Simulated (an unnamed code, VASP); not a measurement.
# SnO: VASP beside the unnamed code

```
Sn O
1.0
     3.80538    0.00000    0.00000
     0.00000    3.80538    0.00000
     0.00000    0.00000    4.75319
Sn O
2 2
Direct
  0.99535 0.49535 0.24240
  0.50465 0.00465 0.75760
  0.00070 0.99930 0.00000
  0.49930 0.50070 0.00000
```

Change from the starting cell: mode 4 (112.6 1/cm) frozen in, largest displacement +0.025 Å.

Alike in both runs: task single point; functional PBEsol; k mesh 12 × 12 × 10; occupations gaussian, width 0.15 eV; no spin polarisation.

|  | VASP | unnamed code |
| --- | --- | --- |
| version | VASP 6.6.1 | unnamed code |
| potentials or method | VASP PAW PBE potentials, release 64 (Sn_d, O) | scalar-relativistic, plane waves, PAW |
| plane-wave cutoff (eV) | 520 | 420 |
| valence electrons in the cell | 40 | 40 |

|  | VASP | unnamed code | unnamed code less VASP |
| --- | --- | --- | --- |
| gap on the k mesh at the Fermi level (eV) | none | none | - |
| pressure (GPa) | 0.3 | 0.0 | -0.24 |
| traceless stress, the component that is largest in VASP (GPa) | 0.42 | 0.41 | -0.016 |
| rms of the force components (eV/Å) | 0.070 | 0.057 | -0.0136 |

VASP's potentials were made for PBE, not for PBEsol. Atom by atom the forces differ by 0.035 eV/Å (rms over components). A gap of «none» marks a metal or a gap that the smearing closes. The functional is the same, so the differences come from potentials, cutoffs and numerics.

Cost of the runs:

|  | VASP | unnamed code |
| --- | --- | --- |
| wall time | not given | 7.8 s |
| run on | 1 core | 2 threads |
| processor | virtual AMD Turin | Intel Xeon 6975P-C (Granite Rapids) |
| launch command | `mpirun -np 1 vasp_std > vasp.out` | `dft run input.yaml --threads 2 --pin off --max-ram 5120MiB --backend cpu --events-out ev --progress --plain --runs-dir out` |

Each time is that of a single run on a host shared with other jobs, which can slow it. A run may also have computed things that aren't shown. The unnamed code was a development build.
